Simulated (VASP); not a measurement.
## SrHS: single point with PBE

SrHS:

```xyz
6
Lattice="4.1012 0.0000 0.0000 0.0000 4.1012 0.0000 0.0000 0.0000 7.0282" Properties=species:S:1:pos:R:3 pbc="T T T"
Sr    0.0000    2.0506    1.0894
Sr    2.0506    0.0000    5.9388
H     0.0000    0.0000    0.0000
H     2.0506    2.0506    0.0000
S     0.0000    2.0506    4.7792
S     2.0506    0.0000    2.2490
```

```
Program                 : VASP 6.6.1
Task                    : single point
Functional              : PBE
Potentials or basis     : VASP PAW PBE potentials, release 64 (Sr_sv, H, S)
Cutoff                  : 400 eV
k mesh                  : 8 × 8 × 5
Occupations             : fermi-dirac, width 0.1 eV
Spin                    : no spin polarisation
Dipole correction       : no
k mesh for the DOS      : 12 × 12 × 8
Occupations for the DOS : tetrahedron
Further INCAR settings  : ALGO = Normal; EDIFF = 1e-06
```

- Valence electrons inside the program's atomic spheres: Sr 8.05; H 0.54; S 3.63

Levels at points of the mesh, in eV from the Fermi level:
```csv
k point,band 15,band 16,band 17,band 18,band 19,band 20
"(0.00, 0.00, 0.00)",-0.33,-0.14,0.13,0.13,4.62,5.24
"(0.50, 0.00, 0.00)",-0.36,-0.36,0.48,0.48,5.27,5.30
"(0.50, 0.50, 0.00)",-0.83,-0.83,-0.71,-0.71,4.72,4.72
"(0.00, 0.00, 0.50)",-0.43,0.24,0.24,1.03,4.32,5.35
"(0.50, 0.00, 0.50)",-0.38,-0.38,-0.37,-0.37,5.74,5.75
"(0.50, 0.50, 0.50)",-1.09,-1.09,-0.40,-0.40,6.02,6.02
```

It took 3.2 min on 1 thread of Intel Xeon 8481C (shared host), peak memory 0.34 GiB.
